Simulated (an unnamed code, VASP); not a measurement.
# Co in VASP and in the unnamed code

File INCAR:

```
SYSTEM = Co
ALGO = Normal ; EDIFF = 1E-6
ENCUT = 520 ; GGA = PE
ISIF = 2 ; ISMEAR = 0
ISPIN = 2 ; LASPH = .TRUE.
LCHARG = .FALSE. ; LMAXMIX = 4
LORBIT = 11 ; LREAL = .FALSE.
LWAVE = .FALSE. ; MAGMOM = 1.69 1.69
NBANDS = 20 ; NELM = 150
PREC = Accurate ; SIGMA = 0.1
```

Contents of KPOINTS:

```
k-points
0
G
  14 14 8
  0 0 0
```

Contents of POSCAR:

```
Co
1.0
    2.4935221926      0.0000000000      0.0000000000
   -1.2467610963      2.1594535637      0.0000000000
    0.0000000000      0.0000000000      4.0277844638
Co
2
Direct
    0.3333333333      0.6666666667      0.2500000000
    0.6666666667      0.3333333333      0.7500000000
```

Input for the unnamed code:

```yaml
crystal:
  lattice:
    - [2.4935221926, 0.0, 0.0]
    - [-1.2467610963, 2.1594535637, 0.0]
    - [0.0, 0.0, 4.0277844638]
  atoms:
    - { symbol: Co, position: [0.3333333333, 0.6666666667, 0.25], spin: 1.69 }
    - { symbol: Co, position: [0.6666666667, 0.3333333333, 0.75], spin: 1.69 }
hamiltonian:
  xc: pbe
  pseudopotentials:
    kind: paw
    paw:
      Co: "pseudopotentials/Co.paw"
basis:
  ecutwfc: 420
  fft_grid_basis: typed
kpoints:
  mp_grid: { grid: [14, 14, 8], shift: [0, 0, 0] }
magnetization:
  spin_polarized: true
scf:
  occupations: { method: gaussian, width: 0.1 }
  lower_state_search: "off"
output:
  stress: true
```

Alike in both runs: task single point; functional PBE; k mesh 14 × 14 × 8; occupations gaussian, width 0.1 eV; collinear spin.

|  | VASP | unnamed code |
| --- | --- | --- |
| version | VASP 6.6.1 | unnamed code |
| potentials or method | VASP PAW PBE potentials, release 64 (Co) | plane waves (420 eV) with PAW, scalar-relativistic |
| plane-wave cutoff (eV) | 520 | 420 |
| valence electrons in the cell | 18 | 34 |

```tsv
	VASP	unnamed code	unnamed code less VASP
pressure (GPa)	-1.0	-0.1	+0.86
traceless stress, the component that is largest in VASP (GPa)	-0.04	-0.06	-0.025
net moment per atom (μB)	1.57	1.59	+0.014
size of the moment on the site where the two differ most (μB)	1.59	1.66	+0.070
```

Site moments also hang on the region over which each program counts them. VASP's potentials hold 18 valence electrons a cell and the unnamed code's 34, so a difference there can come from the potentials and not from the codes.

Time and hardware:

- unnamed code: 19 s of wall time on 1 thread of an Intel Xeon Platinum 8259CL (Skylake/Cascade Lake), started by `dft run input.yaml --threads 1 --pin off --max-ram 3584MiB --backend cpu --events-out ev --progress --plain --runs-dir out`.

Each time is that of a single run on a shared host, so it is rough. A time includes anything else that the run computed. The unnamed code was a development build.
